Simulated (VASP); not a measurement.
Here is a VASP 6.6.1 calculation.

Contents of INCAR:

```
ALGO = Normal
EDIFF = 1E-6
ENCUT = 500
GGA = PE
GGA_COMPAT = F
ISIF = 2
ISMEAR = 0
LASPH = T
LCHARG = F
LREAL = F
LWAVE = F
NBANDS = 26
NELM = 120
PREC = Accurate
SIGMA = 0.2
```

File KPOINTS:

```
k-points
0
Gamma
  3 3 3
```

Contents of POSCAR:

```
Si4Se3
1.0
    3.5247591096      2.0350206207      3.5082868086
   -3.5247591096      2.0350206207      3.5082868086
    0.0000000000     -4.0700412415      3.5082868086
Si Se
4 3
Direct
    0.5000000000      0.5000000000      0.0000000000
    0.0000000000      0.5000000000      0.5000000000
    0.5000000000      0.0000000000      0.5000000000
    0.0000000000      0.0000000000      0.0000000000
    0.0000000000      0.0000000000      0.5000000000
    0.5000000000      0.0000000000      0.0000000000
    0.0000000000      0.5000000000      0.0000000000
```

Potentials or basis: VASP PAW PBE potentials, release 64 (Si, Se).

Run with:

```console
$ cat potpaw_PBE.64/Si/POTCAR potpaw_PBE.64/Se/POTCAR > POTCAR
$ mpirun -np 1 vasp_std > vasp.out
```

Q: Predict the band gap on the k mesh.

A: 0.11 eV (least direct gap 0.55 eV).

Q: Estimate the pressure.

A: 0.7 GPa.

Stress tensor (GPa, compression positive):
```
0.82 0.00 0.00
0.00 0.82 0.00
0.00 0.00 0.32
```

A k mesh can miss the band edges.

Timing: the PBE single point behind this (7 atoms in its input) took 39 s of wall time on one MPI rank of Intel Xeon 8259CL. The host was shared, so the time is rough.
